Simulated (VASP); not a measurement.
A run of VASP 6.6.1 is set up as follows.

The input INCAR:

```
  PREC = Accurate
  ENCUT = 520
  EDIFF = 1E-6
  ISMEAR = -1
  SIGMA = 0.01
  LREAL = Auto
  LASPH = True
  NELM = 120
  ALGO = Normal
  ISIF = 2
  LWAVE = False
  LCHARG = False
  GGA = PE
  NBANDS = 86
  NELECT = 128.0
  GGA_COMPAT = False
```

KPOINTS

```
Automatic mesh
0
Gamma
  1 1 1
```

POSCAR

```
Si16HC16
1.0
   -4.3797050000      4.3797050000     -4.3797050000
    4.3797050000      4.3797050000      4.3797050000
    4.3797050000     -4.3797050000     -4.3797050000
Si C H
16 16 1
Direct
    0.0065125391      0.0021929559      0.7501218689
    0.0095679960      0.2541376645      0.5032754489
    0.0240333538      0.5132895937      0.2614845064
    0.0115172141      0.7509686155      0.0010564638
    0.2587199366      0.0041983421      0.4984957891
    0.2579797041      0.2539165309      0.2525965790
    0.2575504515      0.5055663566      0.0019858643
    0.2622460874      0.7549320103      0.7536338635
    0.5097964361      0.0025425228      0.2509412164
    0.4765414566      0.2555664137     -0.0064962138
    0.5085044541      0.5035366537      0.7482374954
    0.5132666470      0.7557118573      0.5027451621
    0.7665838224     -0.0073654504      0.0009380769
    0.7550291629      0.2525352735      0.7488819452
    0.7612359737      0.5051344782      0.5028213087
    0.7615051699      0.7536403708      0.2530941011
    0.0136236345     -0.0007266471      0.0001993285
    0.0067079860      0.2538391284      0.7550900118
    0.0115924474      0.5049155137      0.5037427178
    0.0104400867      0.7528156577      0.2505218959
    0.2573004346      0.0035946485      0.7473308134
    0.2583361208      0.2538649293      0.5017074209
    0.2658845744      0.5075380648      0.2539883394
    0.2618873874      0.7542069614      0.0024676320
    0.5089325651      0.0041416031      0.5018656508
    0.5083238483      0.2545314125      0.2495142938
    0.5077247212      0.5060054273     -0.0014953062
    0.5119658744      0.7551538289      0.7513016288
    0.7611826596      0.0034312813      0.2521011118
    0.7759553440      0.2531683070      0.0142105461
    0.7584164915      0.5023912569      0.7520285042
    0.7612573221      0.7533070150      0.5022240082
   -0.3049655171      0.2362033516      0.1110556533
```

Potentials or basis: VASP PAW PBE potentials, release 64 (Si, C, H).

Run with:

```console
$ cat potpaw_PBE.64/Si/POTCAR potpaw_PBE.64/C/POTCAR potpaw_PBE.64/H/POTCAR > POTCAR
$ mpirun -np 1 vasp_gam > vasp.out
```

Predict the largest force.

0.345 eV/Å.

Forces on the atoms (eV/Å):
```
Si  -0.017 -0.012  0.010
Si  -0.017  0.009  0.007
Si  -0.020 -0.043  0.012
Si  -0.006  0.006  0.009
Si   0.014  0.005  0.003
Si   0.012 -0.017 -0.002
Si   0.008  0.013  0.010
Si   0.016 -0.013  0.006
Si  -0.008 -0.018  0.016
Si  -0.023  0.008 -0.012
Si  -0.006 -0.018  0.008
Si  -0.004  0.007  0.007
Si   0.052  0.019  0.026
Si   0.032 -0.026 -0.011
Si   0.015  0.003  0.019
Si   0.012 -0.020  0.007
C    0.020  0.009  0.020
C    0.007 -0.011  0.018
C    0.001 -0.008  0.010
C   -0.002  0.001  0.013
C    0.010 -0.010  0.007
C    0.002 -0.006  0.007
C    0.000 -0.020  0.032
C    0.005 -0.008  0.025
C   -0.005 -0.002  0.006
C    0.003 -0.005  0.003
C    0.005 -0.002  0.000
C   -0.005  0.001  0.011
C    0.010  0.003  0.005
C   -0.054  0.028  0.008
C    0.007  0.010  0.008
C    0.013 -0.008  0.022
H   -0.079  0.124 -0.312
```

Caveat: the k points lie up to 1.01 Å⁻¹ apart, too coarse for converged energies, forces and pressures; the cell carries a net charge on a neutralising background, which shifts energy and pressure.

Timing: the PBE single point behind this (33 atoms in its input) needed 2 min on one MPI rank of Intel Xeon 8481C. The host was shared with other jobs, which can slow a run.
